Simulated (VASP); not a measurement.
# Ho4S (P3m1) in VASP: relaxation of cell and atoms with PBE

Aim: the relaxation of cell and atoms of Ho4S with PBE.

Everything below comes from runs of VASP 6.6.1. Logs are shortened: lines on timing, memory, paths and dates and some standing lists are left out, and cuts for length are marked.

### 1 The cell of the first run

The structure is trigonal, space group P3m1 (No. 156). Conventional cell: a = 5.192 Å, b = 5.192 Å, c = 5.966 Å, α = 90.00°, β = 90.00°, γ = 120.00°. Within 3.1 Å of Ho (site symmetry m) lie 5 Ho at 2.33 to 2.62 Å. Ho (site symmetry 3m) has 3 Ho at 2.33 Å and 3 S at 3.22 Å within 3.3 Å. Within 4.2 Å of S (site symmetry 3m) lie 9 Ho at 3.22 to 3.37 Å.

The cell was generated, and may not be a known phase.

### 2 Relaxation of cell and atoms, PBE

Contents of INCAR:

```
ALGO = Normal
EDIFF = 1E-7
EDIFFG = -0.08
ENCUT = 500
GGA = PE
GGA_COMPAT = F
IBRION = 2
ISIF = 3
ISMEAR = 0
LASPH = T
LCHARG = F
LMAXMIX = 6
LREAL = F
LWAVE = F
NELM = 200
NELMIN = 4
NSW = 36
PREC = Accurate
SIGMA = 0.2
```

Contents of KPOINTS:

```
k-points
0
Gamma
  4 4 3
```

Contents of POSCAR:

```
Ho4S
1.0
    5.1921151700      0.0000000000      0.0000000000
   -2.5960575800      4.4965036400      0.0000000000
    0.0000000000      0.0000000000      5.9660320800
Ho S
4 1
Direct
    0.5012977200      0.4987022800      0.2717282000
    0.5012977200      0.0025954400      0.2717282000
    0.9974045600      0.4987022800      0.2717282000
    0.3333333300      0.6666666700      0.5694050000
    0.6666666700      0.3333333300      0.7648196700
```

Potentials or basis: VASP PAW PBE potentials, release 64 (Ho_3, S), 4f in core.

The run is started by

```console
$ cat potpaw_PBE.64/Ho_3/POTCAR potpaw_PBE.64/S/POTCAR > POTCAR
$ mpirun -np 1 vasp_std > vasp.out
```

OUTCAR:

```text
EDIFF = 1E-7
   EDIFFG = -0.08
   ENCUT = 500
   GGA = PE
   IBRION = 2
   ISIF = 3
   ISMEAR = 0
   LASPH = T
   LREAL = F
   NELM = 200
   NELMIN = 4
   NSW = 36
   PREC = Accurate

 ion  position               nearest neighbor table
   1  0.501  0.499  0.272-   4 2.33   3 2.58   2 2.58   3 2.62   2 2.62   5 3.30
   2  0.501  0.003  0.272-   4 2.33   1 2.58   3 2.58   1 2.62   3 2.62   5 3.30
   3  0.997  0.499  0.272-   4 2.33   1 2.58   2 2.58   1 2.62   2 2.62   5 3.30
   4  0.333  0.667  0.569-   3 2.33   2 2.33   1 2.33   5 3.22   5 3.22   5 3.22
   5  0.667  0.333  0.765-   4 3.22   4 3.22   4 3.22   3 3.30   2 3.30   1 3.30

  LATTYP: Found a hexagonal cell.
 ALAT       =     5.1921151700
 C/A-ratio  =     1.1490561909

  Lattice vectors:

 A1 = (   5.1921151700,   0.0000000000,   0.0000000000)
 A2 = (  -2.5960575800,   4.4965036400,   0.0000000000)
 A3 = (   0.0000000000,   0.0000000000,   5.9660320800)

Analysis of symmetry for initial positions (statically):
=====================================================================
 Subroutine PRICEL returns:
 Original cell was already a primitive cell.

 Routine SETGRP: Setting up the symmetry group for a
 hexagonal supercell.

 Subroutine GETGRP returns: Found  6 space group operations
 (whereof  6 operations were pure point group operations)
 out of a pool of 24 trial point group operations.

The static configuration has the point symmetry C_3v.

Analysis of symmetry for dynamics (positions and initial velocities):
=====================================================================
 Subroutine PRICEL returns:
 Original cell was already a primitive cell.

 Routine SETGRP: Setting up the symmetry group for a
 hexagonal supercell.

 Subroutine GETGRP returns: Found  6 space group operations
 (whereof  6 operations were pure point group operations)
 out of a pool of 24 trial point group operations.

The dynamic configuration has the point symmetry C_3v.

 Subroutine INISYM returns: Found  6 space group operations
 (whereof  6 operations are pure point group operations),
 and found     1 'primitive' translations

----------------------------------------------------------------------------------------

                                     Primitive cell

  volume of cell :     139.2852

  direct lattice vectors                    reciprocal lattice vectors
     5.192115170  0.000000000  0.000000000     0.192599734  0.111197508  0.000000000
    -2.596057580  4.496503640  0.000000000     0.000000000  0.222395016  0.000000000
     0.000000000  0.000000000  5.966032080     0.000000000  0.000000000  0.167615592

  length of vectors
     5.192115170  5.192115170  5.966032080     0.222395016  0.222395016  0.167615592

  position of ions in fractional coordinates (direct lattice)
     0.501297720  0.498702280  0.271728200
     0.501297720  0.002595440  0.271728200
     0.997404560  0.498702280  0.271728200
     0.333333330  0.666666670  0.569405000
     0.666666670  0.333333330  0.764819670

  ion indices of the primitive-cell ions
   primitive index   ion index
                 1           1
                 2           2
                 3           3
                 4           4
                 5           5

----------------------------------------------------------------------------------------

 KPOINTS: k-points

Automatic generation of k-mesh.
 Grid dimensions read from file:
 generate k-points for:    4    4    3

 Generating k-lattice:

  Cartesian coordinates                     Fractional coordinates (reciprocal lattice)
     0.048149933  0.027799377  0.000000000     0.250000000 -0.000000000  0.000000000
     0.000000000  0.055598754  0.000000000     0.000000000  0.250000000  0.000000000
     0.000000000  0.000000000  0.055871864     0.000000000  0.000000000  0.333333333

  Length of vectors
     0.055598754  0.055598754  0.055871864

  Shift w.r.t. Gamma in fractional coordinates (k-lattice)
     0.000000000  0.000000000  0.000000000

 Subroutine IBZKPT returns following result:
 ===========================================

 Found      9 irreducible k-points:

 Following reciprocal coordinates:
            Coordinates               Weight
  0.000000  0.000000  0.000000      1.000000
  0.250000  0.000000  0.000000      6.000000
  0.500000  0.000000  0.000000      3.000000
  0.250000  0.250000  0.000000      6.000000
  0.000000  0.000000  0.333333      2.000000
  0.250000  0.000000  0.333333      6.000000
  0.000000  0.250000  0.333333      6.000000
  0.500000  0.000000  0.333333      6.000000
  0.250000  0.250000  0.333333     12.000000
   k-points           NKPTS =      9   k-points in BZ     NKDIM =      9   number of bands    NBANDS=     25
   number of dos      NEDOS =    301   number of ions     NIONS =      5
   total plane-waves  NPLWV =  76800
   dimension x,y,z NGX =    40 NGY =   40 NGZ =   48
   dimension x,y,z NGXF=    80 NGYF=   80 NGZF=   96
   ions per type =               4   1
   NGX,Y,Z   is equivalent  to a cutoff of  12.81, 12.81, 13.38 a.u.
   NGXF,Y,Z  is equivalent  to a cutoff of  25.62, 25.62, 26.75 a.u.
 SYSTEM =  unknown system
   PREC   = accura    normal or accurate (medium, high low for compatibility)
   ISTART =      0    job   : 0-new  1-cont  2-samecut
   ICHARG =      2    charge: 1-file 2-atom 10-const
   ISPIN  =      1    spin polarized calculation?
   LNONCOLLINEAR =      F non collinear calculations
   LSORBIT =      F    spin-orbit coupling
   LASPH  =      T    aspherical Exc in radial PAW
   ENCUT  =  500.0 eV  36.75 Ry    6.06 a.u.   9.47  9.47 10.88*2*pi/ulx,y,z
   NELM   =    200;   NELMIN=  4; NELMDL= -5     # of ELM steps
   EDIFF  = 0.1E-06   stopping-criterion for ELM
   LREAL  =      F    real-space projection
   EDIFFG = -.8E-01   stopping-criterion for IOM
   NSW    =     36    number of steps for IOM
   IBRION =      2    ionic relax: 0-MD 1-quasi-New 2-CG
   NFREE  =      1    steps in history (QN), initial steepest desc. (CG)
   ISIF   =      3    stress and relaxation
   ISYM   =      2    0-nonsym 1-usesym 2-fastsym
   POTIM  = 0.5000    time-step for ionic-motion
   TEBEG  =    0.0;   TEEND  =   0.0 temperature during run
   PSTRESS=    0.0 pullay stress
   NELECT =      42.0000    total number of electrons
   NUPDOWN=      -1.0000    fix difference up-down
   EMIN   =  10.00;   EMAX   =-10.00  energy-range for DOS
   EFERMI =   0.00;   METHOD = LEGACY
   ISMEAR =     0;   SIGMA  =   0.20  broadening in eV -4-tet -1-fermi 0-gaus
   EFERMI_NEDOS =   21; number of points for ismear=-14 and -15
   IALGO  =     38    algorithm
   IMIX   =      4    mixing-type and parameters
     AMIX     =   0.40;   BMIX     =  1.00
     AMIX_MAG =   1.60;   BMIX_MAG =  1.00
  volume/ion in A,a.u.               =      27.86       187.99
  Fermi-wavevector in a.u.,A,eV,Ry     =   1.097799  2.074540 16.397244  1.205163
  Thomas-Fermi vector in A             =   2.234166
   LORBIT       =      0    0 simple, 1 ext, 2 COOP (PROOUT), +10 PAW based schemes
   GGA     = PE    functional components
   LHFCALC =     F    Hartree Fock is set to
   AEXX    =    0.0000 exact exchange contribution
   IVDW    =     0    specifies the selected vdW correction
   LEPSILON=     F    determine dielectric tensor
   LRPA    =     F    only Hartree local field effects (RPA)
 conjugate gradient relaxation of ions
 non-spin polarized calculation
 Gauss-broadening in eV      SIGMA  =   0.20
  energy-cutoff  :      500.00
  volume of cell :      139.29
 maximum number of plane-waves:      3573
 NGX is ok and might be reduce to    40
   NGX = 19   NGY = 19   NGZ = 21

--------------------------------------- Ionic step        1  -------------------------------------------

 number of electron      42.0000002 magnetization

 Free energy of the ion-electron system (eV)
  ---------------------------------------------------
  ext. energy  EPLUGINS =         0.00000000
  ---------------------------------------------------
  free energy    TOTEN  =       -10.16155951 eV

  energy without entropy =      -10.03754882  energy(sigma->0) =      -10.09955417

 E-fermi :   2.9052     XC(G=0):  -9.3783

 val. band max:        2.8338427728   @ k =   0.0000   0.0000   0.0000
 cond. band min:       2.9260150251   @ k =   0.0000   0.2500   0.3333
 fundamental gap:      0.0921722522
 Fermi energy:         2.9051957906

 k-point     1 :       0.0000    0.0000    0.0000
  band No.  band energies     occupation
      1     -25.1572      2.00000
      2     -23.0005      2.00000
      3     -23.0005      2.00000
      4     -22.3634      2.00000
      5     -21.6755      2.00000
      6     -21.6755      2.00000
[... 17 lines left out ...]
     24       3.0111      0.45399
     25       4.4965      0.00000
[... 322 lines left out ...]
 POSITION                                       TOTAL-FORCE (eV/Angst)
 -----------------------------------------------------------------------------------
      1.68662      2.58007      1.58991        -2.319303      1.339050     -0.656785
      3.07772      0.17062      1.58991        -0.000000     -2.678100     -0.656785
      4.46882      2.58007      1.58991         2.319303      1.339050     -0.656785
     -0.00000      3.55385      4.13516         0.000000     -0.000000      2.218268
      3.07772      1.77692      4.89957         0.000000     -0.000000     -0.247913
 -----------------------------------------------------------------------------------
    total drift:                               -0.000014      0.000008     -0.000299

  FREE ENERGIE OF THE ION-ELECTRON SYSTEM (eV)
  ---------------------------------------------------
  free  energy   TOTEN  =       -17.1422355676 eV

  energy  without entropy=      -16.9649899044  energy(sigma->0) =      -17.05361274

[... ionic steps 4 to 9 ...]

--------------------------------------- Ionic step       10  -------------------------------------------

 number of electron      41.9999996 magnetization

------------------------ aborting loop because EDIFF is reached ----------------------------------------

  FORCE on cell =-STRESS in cart. coord.  units (eV):
  Direction    XX          YY          ZZ          XY          YZ          ZX
  --------------------------------------------------------------------------------------
  -------------------------------------------------------------------------------------
  Total       -0.0655299     -0.0655299      0.2057644     -0.0000000      0.0000000      0.0000000
  in kB       -0.5497079     -0.5497079      1.7260857     -0.0000000      0.0000000      0.0000000
  external PRESSURE =       0.2088900 kB  Pullay stress =       0.0000000 kB

 VOLUME and BASIS-vectors are now :
 -----------------------------------------------------------------------------
  energy-cutoff  :      500.00
  volume of cell :      190.99
      direct lattice vectors                 reciprocal lattice vectors
     6.594799775  0.000000002  0.000000000     0.151634626  0.087546292 -0.000000000
    -3.297399880  5.711264144 -0.000000000    -0.000000000  0.175092585  0.000000000
     0.000000000 -0.000000000  5.070894262    -0.000000000  0.000000000  0.197203875
[... 40 lines left out ...]
 POSITION                                       TOTAL-FORCE (eV/Angst)
 -----------------------------------------------------------------------------------
      1.70823      2.82153      1.11172         0.047741     -0.027563      0.076431
      3.29763      0.06861      1.11172         0.000000      0.055127      0.076431
      4.88703      2.82153      1.11172        -0.047741     -0.027563      0.076431
     -0.00000      3.80778      3.71530         0.000000      0.000000     -0.214095
      3.29763      1.90389      3.85125         0.000000      0.000000     -0.015199
 -----------------------------------------------------------------------------------
    total drift:                               -0.000014      0.000008     -0.000057

  FREE ENERGIE OF THE ION-ELECTRON SYSTEM (eV)
  ---------------------------------------------------
  free  energy   TOTEN  =       -19.8598513220 eV

  energy  without entropy=      -19.6880475547  energy(sigma->0) =      -19.77394944

--------------------------------------- Ionic step       12  -------------------------------------------

 number of electron      41.9999996 magnetization

 Free energy of the ion-electron system (eV)
  ---------------------------------------------------
  ext. energy  EPLUGINS =         0.00000000
  ---------------------------------------------------
  free energy    TOTEN  =       -19.86299630 eV

  energy without entropy =      -19.68957122  energy(sigma->0) =      -19.77628376

 E-fermi :   1.8038     XC(G=0):  -8.3448

 val. band max:        1.7944507615   @ k =   0.2500   0.2500   0.0000
 cond. band min:       1.8443253561   @ k =   0.2500   0.0000   0.0000
 fundamental gap:      0.0498745945
 Fermi energy:         1.8037617637

 k-point     1 :       0.0000    0.0000    0.0000
  band No.  band energies     occupation
      1     -23.0317      2.00000
      2     -22.9828      2.00000
      3     -22.8590      2.00000
      4     -22.8590      2.00000
      5     -22.6567      2.00000
      6     -22.6567      2.00000
[... 17 lines left out ...]
     24       3.0318      0.00000
     25       3.2359      0.00000
[... 244 lines left out ...]
 POSITION                                       TOTAL-FORCE (eV/Angst)
 -----------------------------------------------------------------------------------
      1.70924      2.81857      1.11728         0.015069     -0.008700      0.038421
      3.29558      0.07096      1.11728         0.000000      0.017400      0.038421
      4.88191      2.81857      1.11728        -0.015069     -0.008700      0.038421
     -0.00000      3.80540      3.70459        -0.000000     -0.000000     -0.078385
      3.29558      1.90270      3.85318        -0.000000     -0.000000     -0.036878
 -----------------------------------------------------------------------------------
    total drift:                               -0.000014      0.000008      0.000120

  FREE ENERGIE OF THE ION-ELECTRON SYSTEM (eV)
  ---------------------------------------------------
  free  energy   TOTEN  =       -19.8629962974 eV

  energy  without entropy=      -19.6895712153  energy(sigma->0) =      -19.77628376

 reached required accuracy - stopping structural energy minimisation
```

Wall time 3.5 min (1 thread of Intel Xeon 6975P-C (Granite Rapids), shared host); peak memory 0.28 GiB.

Results:

* Free energy: -19.8630 eV
* Relaxed volume: 38.19 Å³/atom
* Relaxed cell: a = 6.591 Å, b = 6.591 Å, c = 5.076 Å, α = 90.00°, β = 90.00°, γ = 120.00°
* Space group after relaxing (to 0.1 Å): P3m1 (No. 156)
* Energy gained by relaxing: 1940.3 meV/atom
* Ionic steps: 12
* Pressure after relaxing: 0.0 GPa
* Largest force after relaxing: 0.078 eV/Å
* Band gap on the k mesh: zero (bands 21 and 22 overlap by 0.26 eV)

Forces on the atoms (eV/Å):
```
Ho   0.015 -0.009  0.038
Ho   0.000  0.017  0.038
Ho  -0.015 -0.009  0.038
Ho   0.000  0.000 -0.078
S    0.000  0.000 -0.037
```

The path:
```tsv
step	energy change (eV)	largest force (eV/Å)	pressure (GPa)	volume (Å³)
1	0.0000	11.4315	22.61	139.29
2	-6.8773	3.0246	-2.19	233.44
3	-6.9807	2.7575	-0.59	210.74
4	-6.9944	2.8869	-1.21	218.04
5	-8.5012	1.9076	-2.32	218.78
6	-8.9253	1.6579	-2.50	218.35
7	-8.9961	1.4870	-2.30	217.89
8	-9.4949	1.2326	-0.23	196.03
9	-9.5194	1.2849	0.61	190.39
10	-9.6966	0.1828	0.02	190.99
11	-9.6983	0.2141	-0.01	191.06
12	-9.7014	0.0784	-0.04	190.96
```

Final structure:
```
Ho S
1.0
     6.59115    0.00000    0.00000
    -3.29558    5.70811    0.00000
     0.00000    0.00000    5.07563
Ho S
4 1
Cartesian
  1.7092 2.8186 1.1173
  3.2956 0.0710 1.1173
  4.8819 2.8186 1.1173
  0.0000 3.8054 3.7046
  3.2956 1.9027 3.8532
```

Caveat: the volume moved by over 15 % at a fixed basis, so the end points are rough; spin-orbit coupling is left out, which moves the levels of the heavy elements; the 4f electrons are frozen in the core, so they carry no moment and show no levels; the run has no spin polarisation; the relaxation stopped at a loose force limit of 0.08 eV/Å, so its end isn't a converged minimum.

The gap in the log of VASP goes by the Fermi energy; the results here count the filled bands.